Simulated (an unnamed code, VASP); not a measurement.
**BaZnSbF: VASP beside the unnamed code**

```xyz
8
Lattice="4.4383 0.0000 0.0000 0.0000 4.4383 0.0000 0.0000 0.0000 9.7789" Properties=species:S:1:pos:R:3 pbc="T T T"
Ba    0.0000    2.2192    3.4303
Ba    2.2192    0.0000    6.3486
Zn    2.2192    2.2192    0.0000
Zn    0.0000    0.0000    0.0000
Sb    2.2192    0.0000    1.6237
Sb    0.0000    2.2192    8.1552
F     2.2192    2.2192    4.8895
F     0.0000    0.0000    4.8895
```

Alike in both runs: task relaxation of cell and atoms; functional PBE; k mesh 8 × 8 × 4; occupations gaussian, width 0.1 eV; no spin polarisation.

|  | VASP | unnamed code |
| --- | --- | --- |
| version | VASP 6.6.1 | unnamed code |
| potentials or method | VASP PAW PBE potentials, release 64 (Ba_sv, Zn, Sb, F) | scalar-relativistic, plane waves, PAW |
| plane-wave cutoff (eV) | 600 | 420 |
| valence electrons in the cell | 68 | 88 |

|  | VASP | unnamed code | unnamed code less VASP |
| --- | --- | --- | --- |
| gap on the k mesh at the Fermi level, each at its own relaxed structure (eV) | none | none | - |
| relaxed volume (Å³/atom) | 25.01 | 24.72 | -0.289 |
| relaxed length of the cell vector where the two differ most in proportion (Å) | 9.935 | 9.876 | -0.0585 |

A gap of «none» marks a metal or a gap that the smearing closes. VASP's potentials hold 68 valence electrons a cell and the unnamed code's 88, so a difference there can come from the potentials and not from the codes.

Neither program's run includes spin-orbit coupling.

Time and hardware:

|  | VASP | unnamed code |
| --- | --- | --- |
| wall time | not given | 6.0 min |
| run on | 1 core | 2 threads |
| processor | Intel Xeon 8259CL | not recorded |
| launch command | `mpirun -np 1 vasp_std > vasp.out` | `dft run input.yaml --threads 2 --pin off --max-ram 5120MiB --backend cpu --events-out ev --progress --plain --runs-dir out` |

Each run was timed once on a host shared with other jobs, which can slow it. The unnamed code's time covers its whole relaxation, of 8 steps. The unnamed code was a development build.
